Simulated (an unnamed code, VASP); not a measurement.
**AlRu in VASP and in the unnamed code**

The input INCAR:

```
SYSTEM = AlRu
ALGO = Normal
DIPOL = 0.5 0.5 0.327
EDIFF = 1E-6
ENCUT = 400
GGA = PE
GGA_COMPAT = .False.
IDIPOL = 3
ISIF = 2
ISMEAR = 1
IVDW = 12
LASPH = .True.
LCHARG = .False.
LDIPOL = .True.
LREAL = .False.
LWAVE = .False.
NBANDS = 44
NELM = 120
NELMDL = -8
PREC = Accurate
SIGMA = 0.1
```

The input KPOINTS:

```
k-points
0
Gamma
  12 8 1
  0 0 0
```

POSCAR

```
AlRu
1.0
    3.0037824999      0.0000000000      0.0000000000
    0.0000000000      4.2479899697      0.0000000000
    0.0000000000      0.0000000000     28.0620453403
Ru Al
4 4
Direct
    0.0000000000      0.0000000000      0.2138119274
    0.0000000000      0.5000000000      0.2887243452
    0.0000000000      0.0000000000      0.3652845318
    0.0000000000      0.5000000000      0.4431367044
    0.5000000000      0.5000000000      0.2138119274
    0.5000000000      0.0000000000      0.2895632251
    0.5000000000      0.5000000000      0.3634210301
    0.5000000000      0.0000000000      0.4389443356
```

Input for the unnamed code:

```yaml
crystal:
  lattice:
    - [3.0037824999, 0.0, 0.0]
    - [0.0, 4.2479899697, 0.0]
    - [0.0, 0.0, 28.0620453403]
  atoms:
    - { symbol: Ru, position: [0.0, 0.0, 0.2138119274] }
    - { symbol: Al, position: [0.5, 0.5, 0.2138119274] }
    - { symbol: Ru, position: [0.0, 0.5, 0.2887243452] }
    - { symbol: Al, position: [0.5, 0.0, 0.2895632251] }
    - { symbol: Ru, position: [0.0, 0.0, 0.3652845318] }
    - { symbol: Al, position: [0.5, 0.5, 0.3634210301] }
    - { symbol: Ru, position: [0.0, 0.5, 0.4431367044] }
    - { symbol: Al, position: [0.5, 0.0, 0.4389443356] }
basis:
  ecutwfc: 420
kpoints:
  mp_grid: { grid: [12, 8, 1] }
hamiltonian:
  xc: pbe
  dispersion: d3bj
  pseudopotentials: { kind: paw, paw: { folder: soft_1 } }
scf:
  occupations: { method: methfessel_paxton, width: 0.1 }
  n_extra_bands: 10
  max_iter: 160
output:
  forces: true
  eigenvalues: true
  write_density: true
  write_potential: true
  elf: true
  volumetric_format: npy
efield:
  axis: 3
  dipole_correction: true
```

Alike in both runs: task single point; functional PBE; dispersion D3(BJ); k mesh 12 × 8 × 1; occupations methfessel-paxton of order 1, width 0.1 eV; no spin polarisation.

|  | VASP | unnamed code |
| --- | --- | --- |
| version | VASP 6.6.1 | unnamed code |
| potentials or method | VASP PAW PBE potentials, release 64 (Ru_pv, Al) | scalar-relativistic, plane waves, PAW |
| plane-wave cutoff (eV) | 400 | 420 |
| valence electrons in the cell | 68 | 76 |

|  | VASP | unnamed code | unnamed code less VASP |
| --- | --- | --- | --- |
| gap on the k mesh at the Fermi level (eV) | none | none | - |
| rms of the force components (eV/Å) | 0.217 | 0.217 | +0.0001 |

A gap of «none» marks a metal or a gap that the smearing closes. VASP's potentials hold 68 valence electrons a cell and the unnamed code's 76, so a difference there can come from the potentials and not from the codes. The unnamed code's warnings: xc potential rough in thin density.

Cost of the runs:

|  | VASP | unnamed code |
| --- | --- | --- |
| wall time | not given | 20 s |
| run on | 1 core | 4 threads |
| processor | virtual AMD Turin | Intel Xeon Platinum 8375C (Ice Lake) |
| launch command | `mpirun -np 1 vasp_std > vasp.out` | `dft run input.yaml --threads 4 --pin off --max-ram 10240MiB --backend cpu --events-out ev --progress --plain --runs-dir out` |

Each time is that of a single run on a shared host, so it is rough. A time includes anything else that the run computed. The unnamed code was a development build.
